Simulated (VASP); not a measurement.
# MgW (P1) in VASP: single point with PBE

Aim: the single point of MgW with PBE.

Everything below comes from runs of VASP 6.6.1. Logs are shortened: lines on timing, memory, paths and dates and some standing lists are left out, and cuts for length are marked.

### 1 The cell of the first run

The typed cell holds 4 atoms: a = 4.470 Å, b = 5.520 Å, c = 4.794 Å, α = 87.84°, β = 88.63°, γ = 89.81°.

### 2 Single point, PBE, collinear spin

Contents of POSCAR:

```
MgW
1.0
    4.4696720000      0.0069010000      0.0413590000
    0.0083470000      5.5190290000      0.1037960000
    0.0705460000      0.0902660000      4.7929760000
W Mg
2 2
Direct
    0.0610950000      0.2309540000      0.2950230000
    0.0466030000      0.8326480000      0.8477360000
    0.5359390000      0.6467780000      0.2829170000
    0.5575020000      0.3006340000      0.7766780000
```

Contents of INCAR.step1:

```
  PREC = Accurate
  ENCUT = 520
  EDIFF = 1E-6
  ISMEAR = -1
  SIGMA = 0.1
  LREAL = F
  LASPH = T
  NELM = 150
  ALGO = Normal
  ISIF = 2
  LWAVE = F
  LCHARG = T
  ISPIN = 2
  MAGMOM = -2.18 2.52 0.02 0.01
  LMAXMIX = 4
  GGA = PE
  NBANDS = 28
```

Contents of KPOINTS.step1:

```
regular mesh
0
Gamma
  4 3 4
```

Contents of INCAR.step2:

```
  PREC = Accurate
  ENCUT = 520
  EDIFF = 1E-6
  ISMEAR = -5
  SIGMA = 0.1
  LREAL = F
  LASPH = T
  NELM = 150
  ALGO = Normal
  ISIF = 2
  LWAVE = F
  LCHARG = F
  ISPIN = 2
  MAGMOM = -2.18 2.52 0.02 0.01
  LORBIT = 11
  LMAXMIX = 4
  GGA = PE
  NBANDS = 28
  NEDOS = 2001
  ICHARG = 11
```

Contents of KPOINTS.step2:

```
regular mesh
0
Gamma
  6 5 6
```

Potentials or basis: VASP PAW PBE potentials, release 64 (W_sv, Mg).

Run with:

```
> cat potpaw_PBE.64/W_sv/POTCAR potpaw_PBE.64/Mg/POTCAR > POTCAR
> cp INCAR.step1 INCAR
> cp KPOINTS.step1 KPOINTS
> mpirun -np 1 vasp_std > vasp.out
> cp INCAR.step2 INCAR
> cp KPOINTS.step2 KPOINTS
> mpirun -np 1 vasp_std > vasp.out
```

OUTCAR:

```text
PREC = Accurate
   ENCUT = 520
   EDIFF = 1E-6
   ISMEAR = -5
   LREAL = F
   LASPH = T
   NELM = 150
   ISIF = 2
   ISPIN = 2
   LORBIT = 11
   GGA = PE
   ICHARG = 11

 ion  position               nearest neighbor table
   1  0.061  0.231  0.295-   3 3.13   2 3.13   4 3.22   4 3.27   3 3.28   4 3.30   2 3.38   4 3.40

   2  0.047  0.833  0.848-   1 3.13   3 3.20   3 3.20   1 3.38   4 3.39   4 3.46
   3  0.536  0.647  0.283-   4 2.99   1 3.13   4 3.14   2 3.20   2 3.20   1 3.28
   4  0.558  0.301  0.777-   3 2.99   3 3.14   1 3.22   1 3.27   1 3.30   2 3.39   1 3.40   2 3.46

  LATTYP: Found a triclinic cell.
 ALAT       =     6.6327834131
 B/A-ratio  =     0.7228254964
 C/A-ratio  =     1.5817578585
 COS(alpha) =     0.0006378759
 COS(beta)  =     0.5735485855
 COS(gamma) =     0.7389945372

  Lattice vectors:

 A1 = (   4.5402180000,   0.0971670000,   4.8343350000)
 A2 = (   0.0705460000,   0.0902660000,   4.7929760000)
 A3 = (   8.9309970000,  -5.5052270000,  -0.0210780000)

Analysis of symmetry for initial positions (statically):
=====================================================================
 Subroutine PRICEL returns:
 Original cell was already a primitive cell.

 Routine SETGRP: Setting up the symmetry group for a
 triclinic supercell.

 Subroutine GETGRP returns: Found  1 space group operations
 (whereof  1 operations were pure point group operations)
 out of a pool of  2 trial point group operations.

The static configuration has the point symmetry C_1 .

Analysis of symmetry for dynamics (positions and initial velocities):
=====================================================================
 Subroutine PRICEL returns:
 Original cell was already a primitive cell.

 Routine SETGRP: Setting up the symmetry group for a
 triclinic supercell.

 Subroutine GETGRP returns: Found  1 space group operations
 (whereof  1 operations were pure point group operations)
 out of a pool of  2 trial point group operations.

The dynamic configuration has the point symmetry C_1 .

Analysis of structural, dynamic, and magnetic symmetry:
=====================================================================
 Subroutine PRICEL returns:
 Original cell was already a primitive cell.

 Routine SETGRP: Setting up the symmetry group for a
 triclinic supercell.

 Subroutine GETGRP returns: Found  1 space group operations
 (whereof  1 operations were pure point group operations)
 out of a pool of  2 trial point group operations.

The overall configuration has the point symmetry C_1 .

 Subroutine INISYM returns: Found  1 space group operations
 (whereof  1 operations are pure point group operations),
 and found     1 'primitive' translations

----------------------------------------------------------------------------------------

                                     Primitive cell

  volume of cell :     118.1762

  direct lattice vectors                    reciprocal lattice vectors
     4.469672000  0.006901000  0.041359000     0.223760917 -0.000276575 -0.003288244
     0.008347000  5.519029000  0.103796000    -0.000248299  0.181255799 -0.003409931
     0.070546000  0.090266000  4.792976000    -0.001925475 -0.003922863  0.208740861

  length of vectors
     4.469868676  5.520011267  4.794344963     0.223785248  0.181288041  0.208786597

  position of ions in fractional coordinates (direct lattice)
     0.061095000  0.230954000  0.295023000
     0.046603000  0.832648000  0.847736000
     0.535939000  0.646778000  0.282917000
     0.557502000  0.300634000  0.776678000

  ion indices of the primitive-cell ions
   primitive index   ion index
                 1           1
                 2           2
                 3           3
                 4           4

----------------------------------------------------------------------------------------

 KPOINTS: regular mesh

Automatic generation of k-mesh.
 Grid dimensions read from file:
 generate k-points for:    6    5    6

 Generating k-lattice:

  Cartesian coordinates                     Fractional coordinates (reciprocal lattice)
     0.037293486 -0.000046096 -0.000548041     0.166666667  0.000000000  0.000000000
    -0.000049660  0.036251160 -0.000681986    -0.000000000  0.200000000  0.000000000
    -0.000320912 -0.000653810  0.034790143     0.000000000 -0.000000000  0.166666667

  Length of vectors
     0.037297541  0.036257608  0.034797766

  Shift w.r.t. Gamma in fractional coordinates (k-lattice)
     0.000000000  0.000000000  0.000000000

 TETIRR: Found    540 inequivalent tetrahedra from     1080

 Subroutine IBZKPT returns following result:
 ===========================================

 Found     92 irreducible k-points:

 Following reciprocal coordinates:
            Coordinates               Weight
  0.000000  0.000000  0.000000      1.000000
  0.166667 -0.000000  0.000000      2.000000
  0.333333  0.000000  0.000000      2.000000
  0.500000 -0.000000  0.000000      1.000000
 -0.000000  0.200000  0.000000      2.000000
  0.166667  0.200000  0.000000      2.000000
[... 16 lines left out ...]
 -0.000000  0.200000  0.166667      2.000000
  0.166667  0.200000  0.166667      2.000000
 [... further k-points ...]
   k-points           NKPTS =     92   k-points in BZ     NKDIM =     92   number of bands    NBANDS=     28
   number of dos      NEDOS =   2001   number of ions     NIONS =      4
   total plane-waves  NPLWV =  54432
   dimension x,y,z NGX =    36 NGY =   42 NGZ =   36
   dimension x,y,z NGXF=    72 NGYF=   84 NGZF=   72
   ions per type =               2   2
   NGX,Y,Z   is equivalent  to a cutoff of  13.39, 12.65, 12.48 a.u.
   NGXF,Y,Z  is equivalent  to a cutoff of  26.78, 25.30, 24.97 a.u.
 SYSTEM =  unknown system
   PREC   = accura    normal or accurate (medium, high low for compatibility)
   ISTART =      0    job   : 0-new  1-cont  2-samecut
   ICHARG =     11    charge: 1-file 2-atom 10-const
   ISPIN  =      2    spin polarized calculation?
   LNONCOLLINEAR =      F non collinear calculations
   LSORBIT =      F    spin-orbit coupling
   LASPH  =      T    aspherical Exc in radial PAW
   ENCUT  =  520.0 eV  38.22 Ry    6.18 a.u.   8.31 10.26  8.91*2*pi/ulx,y,z
   NELM   =    150;   NELMIN=  2; NELMDL=  0     # of ELM steps
   EDIFF  = 0.1E-05   stopping-criterion for ELM
   LREAL  =      F    real-space projection
   EDIFFG = 0.1E-04   stopping-criterion for IOM
   NSW    =      0    number of steps for IOM
   IBRION =     -1    ionic relax: 0-MD 1-quasi-New 2-CG
   NFREE  =      0    steps in history (QN), initial steepest desc. (CG)
   ISIF   =      2    stress and relaxation
   ISYM   =      2    0-nonsym 1-usesym 2-fastsym
   POTIM  = 0.5000    time-step for ionic-motion
   TEBEG  =    0.0;   TEEND  =   0.0 temperature during run
   PSTRESS=    0.0 pullay stress
   NELECT =      32.0000    total number of electrons
   NUPDOWN=      -1.0000    fix difference up-down
   EMIN   =  10.00;   EMAX   =-10.00  energy-range for DOS
   EFERMI =   0.00;   METHOD = LEGACY
   ISMEAR =    -5;   SIGMA  =   0.10  broadening in eV -4-tet -1-fermi 0-gaus
   EFERMI_NEDOS =   21; number of points for ismear=-14 and -15
   IALGO  =     38    algorithm
   IMIX   =      4    mixing-type and parameters
     AMIX     =   0.40;   BMIX     =  1.00
     AMIX_MAG =   1.60;   BMIX_MAG =  1.00
  volume/ion in A,a.u.               =      29.54       199.37
  Fermi-wavevector in a.u.,A,eV,Ry     =   1.059127  2.001461 15.262347  1.121751
  Thomas-Fermi vector in A             =   2.194462
   LORBIT       =     11    0 simple, 1 ext, 2 COOP (PROOUT), +10 PAW based schemes
   GGA     = PE    functional components
   LHFCALC =     F    Hartree Fock is set to
   AEXX    =    0.0000 exact exchange contribution
   IVDW    =     0    specifies the selected vdW correction
   LEPSILON=     F    determine dielectric tensor
   LRPA    =     F    only Hartree local field effects (RPA)
 spin polarized calculation
 Fermi weights with tetrahedron method with Bloechl corrections
  energy-cutoff  :      520.00
  volume of cell :      118.18
 maximum number of plane-waves:      3200
 NGX is ok and might be reduce to    36

 number of electron      31.9999998 magnetization       0.4903759

 Free energy of the ion-electron system (eV)
  ---------------------------------------------------
  ext. energy  EPLUGINS =         0.00000000
  ---------------------------------------------------
  free energy    TOTEN  =       -20.18294335 eV

  energy without entropy =      -20.18294335  energy(sigma->0) =      -20.18294335

 E-fermi :   2.5535     XC(G=0):  -8.9787

 val. band max:        2.5984059579   @ k =   0.1667   0.0000   0.5000
 cond. band min:       2.4981039172   @ k =   0.5000  -0.2000   0.1667
 fundamental gap:     -0.1003020407
 Fermi energy:         2.5535205569

 spin component 1

 k-point     1 :       0.0000    0.0000    0.0000
  band No.  band energies     occupation
      1     -72.0632      1.00000
      2     -71.1509      1.00000
      3     -36.3955      1.00000
      4     -36.3184      1.00000
      5     -36.3040      1.00000
      6     -35.1253      1.00000
[... 20 lines left out ...]
     27       9.2941      0.00000
     28       9.4162      0.00000

 k-point     2 :       0.1667   -0.0000    0.0000
  band No.  band energies     occupation
      1     -72.0632      1.00000
      2     -71.1509      1.00000
      3     -36.3962      1.00000
      4     -36.3183      1.00000
      5     -36.3040      1.00000
      6     -35.1260      1.00000
[... 674 lines left out ...]
 k-point    24 :       0.1667    0.2000    0.1667
  band No.  band energies     occupation
      1     -72.0632      1.00000
      2     -71.1509      1.00000
      3     -36.3961      1.00000
      4     -36.3186      1.00000
      5     -36.3040      1.00000
      6     -35.1260      1.00000
[... 20 lines left out ...]
     27       8.9735      0.00000
     28       9.7595      0.00000

 [... further k-points ...]

 spin component 2

 k-point     1 :       0.0000    0.0000    0.0000
  band No.  band energies     occupation
      1     -72.0209      1.00000
      2     -71.0584      1.00000
      3     -36.3188      1.00000
      4     -36.2653      1.00000
      5     -36.2263      1.00000
      6     -34.9942      1.00000
[... 20 lines left out ...]
     27       9.2053      0.00000
     28       9.4962      0.00000

 k-point     2 :       0.1667   -0.0000    0.0000
  band No.  band energies     occupation
      1     -72.0209      1.00000
      2     -71.0584      1.00000
      3     -36.3194      1.00000
      4     -36.2653      1.00000
      5     -36.2263      1.00000
      6     -34.9942      1.00000
[... 674 lines left out ...]
 k-point    24 :       0.1667    0.2000    0.1667
  band No.  band energies     occupation
      1     -72.0209      1.00000
      2     -71.0584      1.00000
      3     -36.3193      1.00000
      4     -36.2655      1.00000
      5     -36.2264      1.00000
      6     -34.9942      1.00000
[... 20 lines left out ...]
     27       8.9828      0.00000
     28       9.8214      0.00000

 [... further k-points ...]

------------------------ aborting loop because EDIFF is reached ----------------------------------------

  FORCE on cell =-STRESS in cart. coord.  units (eV):
  Direction    XX          YY          ZZ          XY          YZ          ZX
  --------------------------------------------------------------------------------------
  -------------------------------------------------------------------------------------
  Total       -9.1727307    -14.4127016    -12.9139278      0.0782164     -0.6001244     -0.3342954
  in kB     -124.3596174   -195.4007073   -175.0810292      1.0604222     -8.1362077     -4.5322222
  external PRESSURE =    -164.9471180 kB  Pullay stress =       0.0000000 kB

 VOLUME and BASIS-vectors are now :
 -----------------------------------------------------------------------------
  energy-cutoff  :      520.00
  volume of cell :      118.18
      direct lattice vectors                 reciprocal lattice vectors
     4.469672000  0.006901000  0.041359000     0.223760917 -0.000276575 -0.003288244
     0.008347000  5.519029000  0.103796000    -0.000248299  0.181255799 -0.003409931
     0.070546000  0.090266000  4.792976000    -0.001925475 -0.003922863  0.208740861

 POSITION                                       TOTAL-FORCE (eV/Angst)
 -----------------------------------------------------------------------------------
      0.29582      1.30169      1.44054        -0.171199     -1.704004     -0.560090
      0.27505      4.67225      4.15153         0.146631      1.679710      0.402454
      2.42083      3.59882      1.44531         0.028810      0.644989     -0.132012
      2.54915      1.73316      3.77686        -0.004243     -0.620695      0.289648
 -----------------------------------------------------------------------------------
    total drift:                               -0.000885     -0.001035     -0.004201

  FREE ENERGIE OF THE ION-ELECTRON SYSTEM (eV)
  ---------------------------------------------------
  free  energy   TOTEN  =       -20.1829433474 eV

  energy  without entropy=      -20.1829433474  energy(sigma->0) =      -20.18294335

 total charge

# of ion       s       p       d       tot
------------------------------------------
    1        2.360   6.049   3.136  11.545
    2        2.357   6.043   3.146  11.545
    3        0.191   0.102   0.012   0.305
    4        0.184   0.099   0.011   0.294
--------------------------------------------------
tot          5.092  12.293   6.305  23.689

 magnetization (x)

# of ion       s       p       d       tot
------------------------------------------
    1       -0.072  -0.009  -1.814  -1.896
    2        0.080   0.018   2.088   2.186
    3        0.002   0.003   0.001   0.007
    4        0.003   0.001  -0.001   0.003
--------------------------------------------------
tot          0.013   0.013   0.274   0.300
```

Run time: 3.2 min. Hardware: 1 thread of Intel Xeon 6975P-C (Granite Rapids), shared host; peak memory 0.56 GiB.

What came out:

```
Net moment                                            : 0.49 μB per cell
Site moments                                          : W -1.90, +2.19; Mg +0.01, +0.00 μB
Valence electrons inside the program's atomic spheres : W 11.54; Mg 0.30, 0.29
```

Levels at points of the mesh, in eV from the Fermi level:
Spin up:
| k point | band 12 | band 13 | band 14 | band 15 | band 16 | band 17 | band 18 | band 19 | band 20 | band 21 |
| --- | --- | --- | --- | --- | --- | --- | --- | --- | --- | --- |
| (0.00, 0.00, 0.00) | -1.24 | -1.06 | -0.76 | -0.63 | -0.38 | 0.97 | 1.11 | 1.22 | 1.83 | 1.94 |
| (0.50, 0.00, 0.00) | -1.58 | -1.33 | -1.14 | -0.15 | 0.19 | 0.54 | 0.80 | 1.34 | 2.00 | 2.49 |
| (0.00, 0.00, 0.50) | -1.24 | -0.89 | -0.82 | -0.68 | -0.31 | 0.04 | 0.49 | 1.00 | 1.30 | 1.92 |
| (0.50, 0.00, 0.50) | -1.76 | -1.37 | -1.06 | -0.63 | -0.60 | -0.11 | 0.57 | 1.22 | 1.36 | 1.60 |
Spin down:
```tsv
k point	band 13	band 14	band 15	band 16	band 17	band 18	band 19	band 20
(0.00, 0.00, 0.00)	-0.73	-0.64	-0.56	-0.31	0.97	1.28	1.48	1.90
(0.50, 0.00, 0.00)	-1.36	-1.05	-0.06	0.26	0.94	1.01	1.70	2.03
(0.00, 0.00, 0.50)	-0.97	-0.76	-0.59	-0.02	0.27	0.69	1.25	1.38
(0.50, 0.00, 0.50)	-1.23	-0.93	-0.68	-0.22	-0.03	0.71	1.34	1.50
```

Caveat: the k points lie up to 0.38 Å⁻¹ apart; spin-orbit coupling is left out, which moves the levels of the heavy elements.
